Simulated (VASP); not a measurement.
LiMg, 2 atoms in the cell. The typed cell holds 2 atoms: a = 3.449 Å, b = 3.369 Å, c = 3.452 Å, α = 89.89°, β = 88.75°, γ = 89.54°. 

```yaml
Program: VASP 6.6.1
Task: single point
Functional: PBEsol
Potentials_or_basis: VASP PAW PBE potentials, release 64 (Li_sv, Mg)
Cutoff: 520 eV
k_mesh: 5 × 5 × 5
Occupations: methfessel-paxton, width 0.1 eV
Spin: no spin polarisation
Dipole_correction: no
Further_INCAR_settings: ALGO = Normal; EDIFF = 1e-06; NBANDS = 10
```

Potentials or basis: VASP PAW PBE potentials, release 64 (Li_sv, Mg).

Run with:

```bash
$ cat potpaw_PBE.64/Li_sv/POTCAR potpaw_PBE.64/Mg/POTCAR > POTCAR
$ mpirun -np 1 vasp_std > vasp.out
```

Hardware: 1 thread of Intel Xeon 8259CL, on a shared host.

Problem. How long does it take, and how much memory?

Solution. Wall time 29 s on 1 thread of Intel Xeon 8259CL, on a shared host, peak memory 0.17 GiB. Counts: scf iterations 10, k points 63.
